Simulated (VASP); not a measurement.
# Ca2Ge4Au3 (a cell with a defect) in VASP: single point with PBE

Aim: the single point of Ca2Ge4Au3 (a cell with a defect) with PBE.

Everything below comes from runs of VASP 6.6.1. Logs are shortened: lines on timing, memory, paths and dates and some standing lists are left out, and cuts for length are marked.

### 1 The cell of the first run

The cell holds a defect, 9 atoms: a = 5.919 Å, b = 4.379 Å, c = 8.578 Å, α = 75.04°, β = 108.37°, γ = 111.55°.

### 2 Single point, PBE

INCAR

```
PREC = Accurate
ENCUT = 410
EDIFF = 1E-6
ISMEAR = 0
SIGMA = 0.1
LREAL = F
LASPH = T
NELM = 120
ALGO = Normal
ISIF = 2
LWAVE = F
LCHARG = T
GGA = PE
LELF = T
LVHAR = T
NBANDS = 64
GGA_COMPAT = F
```

KPOINTS

```
regular mesh
0
Gamma
  3 4 2
```

POSCAR

```
Ca2Ge4Au3
1.0
   -2.1815220000      2.1811230000      5.0512910000
    4.3788170000      0.0101090000      0.0024530000
    2.2017390000      6.5715940000     -5.0547590000
Ca Au Ge
2 3 4
Direct
    0.9937645776      0.0087166907      0.0025096051
    0.5020827006      0.9904360583      0.5079281458
    0.1147385523      0.2588408428      0.6142966961
    0.6302291845      0.2349186669      0.1313416254
    0.8787406744      0.7489095060      0.3691679336
    0.0604866911      0.3767125247      0.3097469046
    0.5676823357      0.3837512266      0.8127671399
    0.4248547296      0.6187110315      0.1806692604
    0.9272918549      0.6126995457      0.6972476735
```

Potentials or basis: VASP PAW PBE potentials, release 64 (Ca_sv, Au, Ge_d).

Launch:

```bash
cat potpaw_PBE.64/Ca_sv/POTCAR potpaw_PBE.64/Au/POTCAR potpaw_PBE.64/Ge_d/POTCAR > POTCAR
mpirun -np 1 vasp_std > vasp.out
```

OUTCAR:

```text
PREC = Accurate
   ENCUT = 410
   EDIFF = 1E-6
   ISMEAR = 0
   LREAL = F
   LASPH = T
   NELM = 120
   ISIF = 2
   GGA = PE

 ion  position               nearest neighbor table
   1  0.994  0.009  0.003-   4 3.23   5 3.25
   2  0.502  0.990  0.508-   3 3.27   3 3.28   5 3.34   4 3.36   3 3.36
   3  0.115  0.259  0.614-   6 2.47   9 2.54   9 2.63   7 2.63   5 3.00   5 3.10   2 3.27   2 3.28
                             2 3.36
   4  0.630  0.235  0.131-   6 2.47   8 2.50   7 2.58   8 2.58   5 3.00   5 3.07   1 3.23   2 3.36

   5  0.879  0.749  0.369-   6 2.48   6 2.53   8 2.60   9 2.67   3 3.00   4 3.00   4 3.07   3 3.10
                             1 3.25   2 3.34
   6  0.060  0.377  0.310-   4 2.47   3 2.47   5 2.48   8 2.49   5 2.53
   7  0.568  0.384  0.813-   9 2.40   4 2.58   3 2.63
   8  0.425  0.619  0.181-   6 2.49   4 2.50   4 2.58   5 2.60
   9  0.927  0.613  0.697-   7 2.40   3 2.54   3 2.63   5 2.67

  LATTYP: Found a triclinic cell.
 ALAT       =     5.9187732297
 B/A-ratio  =     1.8613281453
 C/A-ratio  =     0.7398204300
 COS(alpha) =     0.0008072948
 COS(beta)  =     0.3672468419
 COS(gamma) =     0.6367004971

  Lattice vectors:

 A1 = (   2.1815220000,  -2.1811230000,  -5.0512910000)
 A2 = (   0.0044440000,   4.3803620000, -10.1085030000)
 A3 = (   4.3788170000,   0.0101090000,   0.0024530000)

Analysis of symmetry for initial positions (statically):
=====================================================================
 Subroutine PRICEL returns:
 Original cell was already a primitive cell.

 Routine SETGRP: Setting up the symmetry group for a
 triclinic supercell.

 Subroutine GETGRP returns: Found  1 space group operations
 (whereof  1 operations were pure point group operations)
 out of a pool of  2 trial point group operations.

The static configuration has the point symmetry C_1 .

Analysis of symmetry for dynamics (positions and initial velocities):
=====================================================================
 Subroutine PRICEL returns:
 Original cell was already a primitive cell.

 Routine SETGRP: Setting up the symmetry group for a
 triclinic supercell.

 Subroutine GETGRP returns: Found  1 space group operations
 (whereof  1 operations were pure point group operations)
 out of a pool of  2 trial point group operations.

The dynamic configuration has the point symmetry C_1 .

 Subroutine INISYM returns: Found  1 space group operations
 (whereof  1 operations are pure point group operations),
 and found     1 'primitive' translations

----------------------------------------------------------------------------------------

                                     Primitive cell

  volume of cell :     193.6776

  direct lattice vectors                    reciprocal lattice vectors
    -2.181522000  2.181123000  5.051291000    -0.000347065  0.114309863  0.148460859
     4.378817000  0.010109000  0.002453000     0.228317955 -0.000488216  0.098815431
     2.201739000  6.571594000 -5.054759000    -0.000236027  0.114231199 -0.049426413

  length of vectors
     5.918773230  4.378829356  8.578116977     0.187369933  0.248784678  0.124466031

  position of ions in fractional coordinates (direct lattice)
     0.993764578  0.008716691  0.002509605
     0.502082701  0.990436058  0.507928146
     0.114738552  0.258840843  0.614296696
     0.630229185  0.234918667  0.131341625
     0.878740674  0.748909506  0.369167934
     0.060486691  0.376712525  0.309746905
     0.567682336  0.383751227  0.812767140
     0.424854730  0.618711031  0.180669260
     0.927291855  0.612699546  0.697247674

  ion indices of the primitive-cell ions
   primitive index   ion index
                 1           1
                 2           2
                 3           3
                 4           4
                 5           5
                 6           6
                 7           7
                 8           8
                 9           9

----------------------------------------------------------------------------------------

 KPOINTS: regular mesh

Automatic generation of k-mesh.
 Grid dimensions read from file:
 generate k-points for:    3    4    2

 Generating k-lattice:

  Cartesian coordinates                     Fractional coordinates (reciprocal lattice)
    -0.000115688  0.038103288  0.049486953     0.333333333 -0.000000000  0.000000000
     0.057079489 -0.000122054  0.024703858     0.000000000  0.250000000  0.000000000
    -0.000118014  0.057115600 -0.024713206     0.000000000  0.000000000  0.500000000

  Length of vectors
     0.062456644  0.062196170  0.062233016

  Shift w.r.t. Gamma in fractional coordinates (k-lattice)
     0.000000000  0.000000000  0.000000000

 Subroutine IBZKPT returns following result:
 ===========================================

 Found     14 irreducible k-points:

 Following reciprocal coordinates:
            Coordinates               Weight
  0.000000  0.000000  0.000000      1.000000
  0.333333  0.000000 -0.000000      2.000000
  0.000000  0.250000 -0.000000      2.000000
  0.333333  0.250000  0.000000      2.000000
 -0.333333  0.250000  0.000000      2.000000
  0.000000  0.500000 -0.000000      1.000000
  0.333333  0.500000 -0.000000      2.000000
 -0.000000  0.000000  0.500000      1.000000
  0.333333 -0.000000  0.500000      2.000000
  0.000000  0.250000  0.500000      2.000000
  0.333333  0.250000  0.500000      2.000000
 -0.333333  0.250000  0.500000      2.000000
  0.000000  0.500000  0.500000      1.000000
  0.333333  0.500000  0.500000      2.000000
   k-points           NKPTS =     14   k-points in BZ     NKDIM =     14   number of bands    NBANDS=     64
   number of dos      NEDOS =    301   number of ions     NIONS =      9
   total plane-waves  NPLWV =  72000
   dimension x,y,z NGX =    40 NGY =   30 NGZ =   60
   dimension x,y,z NGXF=    80 NGYF=   60 NGZF=  120
   ions per type =               2   3   4
   NGX,Y,Z   is equivalent  to a cutoff of  11.24, 11.39, 11.63 a.u.
   NGXF,Y,Z  is equivalent  to a cutoff of  22.47, 22.78, 23.26 a.u.
 SYSTEM =  unknown system
   PREC   = accura    normal or accurate (medium, high low for compatibility)
   ISTART =      0    job   : 0-new  1-cont  2-samecut
   ICHARG =      2    charge: 1-file 2-atom 10-const
   ISPIN  =      1    spin polarized calculation?
   LNONCOLLINEAR =      F non collinear calculations
   LSORBIT =      F    spin-orbit coupling
   LASPH  =      T    aspherical Exc in radial PAW
   ENCUT  =  410.0 eV  30.13 Ry    5.49 a.u.   9.77  7.23 14.16*2*pi/ulx,y,z
   NELM   =    120;   NELMIN=  2; NELMDL= -5     # of ELM steps
   EDIFF  = 0.1E-05   stopping-criterion for ELM
   LREAL  =      F    real-space projection
   EDIFFG = 0.1E-04   stopping-criterion for IOM
   NSW    =      0    number of steps for IOM
   IBRION =     -1    ionic relax: 0-MD 1-quasi-New 2-CG
   NFREE  =      0    steps in history (QN), initial steepest desc. (CG)
   ISIF   =      2    stress and relaxation
   ISYM   =      2    0-nonsym 1-usesym 2-fastsym
   POTIM  = 0.5000    time-step for ionic-motion
   TEBEG  =    0.0;   TEEND  =   0.0 temperature during run
   PSTRESS=    0.0 pullay stress
   NELECT =     109.0000    total number of electrons
   NUPDOWN=      -1.0000    fix difference up-down
   EMIN   =  10.00;   EMAX   =-10.00  energy-range for DOS
   EFERMI =   0.00;   METHOD = LEGACY
   ISMEAR =     0;   SIGMA  =   0.10  broadening in eV -4-tet -1-fermi 0-gaus
   EFERMI_NEDOS =   21; number of points for ismear=-14 and -15
   IALGO  =     38    algorithm
   IMIX   =      4    mixing-type and parameters
     AMIX     =   0.40;   BMIX     =  1.00
     AMIX_MAG =   1.60;   BMIX_MAG =  1.00
  volume/ion in A,a.u.               =      21.52       145.22
  Fermi-wavevector in a.u.,A,eV,Ry     =   1.351628  2.554206 24.856458  1.826898
  Thomas-Fermi vector in A             =   2.479034
   LORBIT       =      0    0 simple, 1 ext, 2 COOP (PROOUT), +10 PAW based schemes
   GGA     = PE    functional components
   LHFCALC =     F    Hartree Fock is set to
   AEXX    =    0.0000 exact exchange contribution
   IVDW    =     0    specifies the selected vdW correction
   LEPSILON=     F    determine dielectric tensor
   LRPA    =     F    only Hartree local field effects (RPA)
 non-spin polarized calculation
 Gauss-broadening in eV      SIGMA  =   0.10
  energy-cutoff  :      410.00
  volume of cell :      193.68
 maximum number of plane-waves:      3680
   NGX = 19   NGY = 15   NGZ = 29

 number of electron     108.9999991 magnetization

 Free energy of the ion-electron system (eV)
  ---------------------------------------------------
  ext. energy  EPLUGINS =         0.00000000
  ---------------------------------------------------
  free energy    TOTEN  =       -34.83012494 eV

  energy without entropy =      -34.81085785  energy(sigma->0) =      -34.82049140

 E-fermi :   5.9670     XC(G=0): -10.5656

 val. band max:        5.8666430929   @ k =   0.0000   0.5000   0.5000
 cond. band min:       5.9987124121   @ k =  -0.3333   0.2500   0.0000
 fundamental gap:      0.1320693192
 Fermi energy:         5.9669659775

 k-point     1 :       0.0000    0.0000    0.0000
  band No.  band energies     occupation
      1     -35.2385      2.00000
      2     -35.1737      2.00000
      3     -18.7704      2.00000
      4     -18.7418      2.00000
      5     -18.7371      2.00000
      6     -18.7233      2.00000
[... 56 lines left out ...]
     63       9.3632      0.00000
     64       9.4224      0.00000

 k-point     2 :       0.3333    0.0000   -0.0000
  band No.  band energies     occupation
      1     -35.2384      2.00000
      2     -35.1737      2.00000
      3     -18.7704      2.00000
      4     -18.7420      2.00000
      5     -18.7372      2.00000
      6     -18.7233      2.00000
[... 793 lines left out ...]
     63      10.0159      0.00000
     64      10.1165      0.00000

 k-point    14 :       0.3333    0.5000    0.5000
  band No.  band energies     occupation
      1     -35.2374      2.00000
      2     -35.1726      2.00000
      3     -18.7705      2.00000
      4     -18.7433      2.00000
      5     -18.7414      2.00000
      6     -18.7220      2.00000
[... 56 lines left out ...]
     63       9.8651      0.00000
     64      10.0012      0.00000

------------------------ aborting loop because EDIFF is reached ----------------------------------------

  FORCE on cell =-STRESS in cart. coord.  units (eV):
  Direction    XX          YY          ZZ          XY          YZ          ZX
  --------------------------------------------------------------------------------------
  -------------------------------------------------------------------------------------
  Total        5.9060771      4.8066341      4.5526454     -0.0903061      0.2538838     -0.4000869
  in kB       48.8573814     39.7623590     37.6612650     -0.7470478      2.1002260     -3.3096756
  external PRESSURE =      42.0936685 kB  Pullay stress =       0.0000000 kB

 VOLUME and BASIS-vectors are now :
 -----------------------------------------------------------------------------
  energy-cutoff  :      410.00
  volume of cell :      193.68
      direct lattice vectors                 reciprocal lattice vectors
    -2.181522000  2.181123000  5.051291000    -0.000347065  0.114309863  0.148460859
     4.378817000  0.010109000  0.002453000     0.228317955 -0.000488216  0.098815431
     2.201739000  6.571594000 -5.054759000    -0.000236027  0.114231199 -0.049426413

 POSITION                                       TOTAL-FORCE (eV/Angst)
 -----------------------------------------------------------------------------------
     -2.12423      2.18410      5.00713        -0.182664     -0.103141      0.343132
      4.35996      4.44301     -0.02886         0.096157     -0.138109     -0.063896
      2.23563      4.28978     -2.52491        -0.390849      1.379560     -0.128106
     -0.05701      2.24011      2.52015         0.324642     -1.412716     -0.276463
      2.17516      4.35023      2.57456         0.299826      0.291967     -0.667373
      2.19958      2.17127     -1.25924        -0.286466      0.203967      1.790329
      2.23147      6.58324     -1.23987        -0.054965     -0.042447     -0.517079
      2.18018      2.12020      1.23434        -0.218294     -0.443053     -0.491128
      2.19515      6.61076      1.16111         0.412612      0.263972      0.010584
 -----------------------------------------------------------------------------------
    total drift:                                0.000676     -0.000509      0.000454

  FREE ENERGIE OF THE ION-ELECTRON SYSTEM (eV)
  ---------------------------------------------------
  free  energy   TOTEN  =       -34.8301249363 eV

  energy  without entropy=      -34.8108578547  energy(sigma->0) =      -34.82049140
```

It took 2.2 min on 1 thread of Intel Xeon (Emerald Rapids), shared host; peak memory 0.31 GiB.

What came out:

```yaml
Free_energy: -34.8301 eV
Pressure: 4.2 GPa
Largest_force: 1.825 eV/Å
Band_gap_on_the_k_mesh: zero (an odd number of electrons rules out a gap without spin polarisation)
```

Forces in eV/Å, atoms in the order of the input:
```
Ca  -0.183 -0.103  0.343
Ca   0.096 -0.138 -0.064
Au  -0.391  1.380 -0.128
Au   0.325 -1.413 -0.276
Au   0.300  0.292 -0.667
Ge  -0.286  0.204  1.790
Ge  -0.055 -0.042 -0.517
Ge  -0.218 -0.443 -0.491
Ge   0.413  0.264  0.011
```

Caveat: the k points lie up to 0.39 Å⁻¹ apart, too coarse for converged energies and pressures of a metal; spin-orbit coupling is left out, which moves the levels of the heavy elements; an odd number of electrons without spin polarisation forces a metal; a magnetic or distorted state may lie lower.

The gap in the log of VASP goes by the Fermi energy; the results here count the filled bands.